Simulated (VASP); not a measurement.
Write the native input for VASP 6.6.1 that does the following.

- Task: single point
- Functional: PBE
- Potentials or basis: VASP PAW PBE potentials, release 64 (Mn_pv)
- Cutoff: 520 eV
- k mesh: 10 × 10 × 1
- Occupations: fermi-dirac, width 0.05 eV
- Spin: collinear spin, ferromagnetic start
- Starting moments: [4.0] μB
- Dipole correction: yes
- k mesh for the DOS: 15 × 15 × 1
- Occupations for the DOS: tetrahedron
- Further INCAR settings: ALGO = Normal; EDIFF = 1e-06; NBANDS = 16

System: Mn, a sheet with vacuum.

```
Mn
1.0
     2.61432    0.00000    0.00000
     0.00000    2.61432    0.00000
     0.00000    0.00000   23.80000
Mn
1
Direct
  0.00000 0.00000 0.29412
```

The input as run:

POSCAR

```
Mn
1.0
    2.6143200000      0.0000000000      0.0000000000
    0.0000000000      2.6143200000      0.0000000000
    0.0000000000      0.0000000000     23.8000000000
Mn
1
Direct
    0.0000000000      0.0000000000      0.2941200000
```

INCAR.step1

```
PREC = Accurate
ENCUT = 520
EDIFF = 1E-6
ISMEAR = -1
SIGMA = 0.05
LREAL = False
LASPH = True
NELM = 150
ALGO = Normal
ISIF = 2
LWAVE = False
LCHARG = True
ISPIN = 2
MAGMOM = 4
LMAXMIX = 4
LDIPOL = True
IDIPOL = 3
DIPOL = 0.5 0.5 0.294
GGA = PE
NBANDS = 16
```

KPOINTS.step1

```
Automatic mesh
0
Gamma
  10 10 1
```

INCAR.step2

```
PREC = Accurate
ENCUT = 520
EDIFF = 1E-6
ISMEAR = -5
SIGMA = 0.05
LREAL = False
LASPH = True
NELM = 150
ALGO = Normal
ISIF = 2
LWAVE = False
LCHARG = False
ISPIN = 2
MAGMOM = 4
LORBIT = 11
LMAXMIX = 4
LDIPOL = True
IDIPOL = 3
DIPOL = 0.5 0.5 0.294
GGA = PE
NBANDS = 16
NEDOS = 1001
ICHARG = 11
```

KPOINTS.step2

```
Automatic mesh
0
Gamma
  15 15 1
```

Potentials or basis: VASP PAW PBE potentials, release 64 (Mn_pv).

The run is started by

```bash
$ cat potpaw_PBE.64/Mn_pv/POTCAR > POTCAR
$ cp INCAR.step1 INCAR
$ cp KPOINTS.step1 KPOINTS
$ mpirun -np 1 vasp_std > vasp.out
$ cp INCAR.step2 INCAR
$ cp KPOINTS.step2 KPOINTS
$ mpirun -np 1 vasp_std > vasp.out
```

Results of the run:

| Item | Value |
| --- | --- |
| Net moment | 4.32 μB per cell |
| Site moments | Mn +3.90 μB |
| Valence electrons inside the program's atomic spheres | Mn 11.47 |

Run time: 2.6 min on 1 thread of Intel(R) Xeon(R) 6975P-C (Granite Rapids), on a shared host, peak memory 0.35 GiB.
